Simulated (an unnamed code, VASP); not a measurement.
## One calculation of NaCl, two programs

```xyz
4
Lattice="4.8255 0.0000 0.0000 -2.4128 4.1790 0.0000 0.0000 0.0000 5.7133" Properties=species:S:1:pos:R:3 pbc="T T T"
Na    0.0000    2.7860    1.4283
Na    2.4128    1.3930    4.2850
Cl    2.4128    1.3930    1.4283
Cl    0.0000    2.7860    4.2850
```

Alike in both runs: task single point; functional PBE; k mesh 6 × 6 × 4; no spin polarisation.

|  | VASP | unnamed code |
| --- | --- | --- |
| version | VASP 6.6.1 | unnamed code |
| potentials or method | VASP PAW PBE potentials, release 64 (Na_pv, Cl) | plane waves, PAW |
| plane-wave cutoff (eV) | 520 | 420 |
| occupations | gaussian, width 0.01 eV | fixed |
| valence electrons in the cell | 28 | 32 |

|  | VASP | unnamed code | unnamed code less VASP |
| --- | --- | --- | --- |
| gap on the k mesh at the Fermi level (eV) | 4.68 | 4.68 | +0.001 |
| pressure (GPa) | -0.5 | -0.5 | +0.03 |
| traceless stress, the component that is largest in VASP (GPa) | -0.06 | -0.06 | -0.001 |

VASP's potentials hold 28 valence electrons a cell and the unnamed code's 32, so a difference there can come from the potentials and not from the codes.

Cost of the runs:

|  | VASP | unnamed code |
| --- | --- | --- |
| wall time | not given | 1.5 s |
| run on | 1 core | 2 threads |
| processor | Intel Xeon 8259CL | Arm Neoverse V1 |
| launch command | `mpirun -np 1 vasp_std > vasp.out` | `dft run input.yaml --threads 2 --pin off --max-ram 2764MiB --backend cpu --events-out ev --progress --plain --runs-dir out` |

Each run was timed once on a shared host, so it is rough. A run may also have computed things that aren't shown. The unnamed code was a development build.
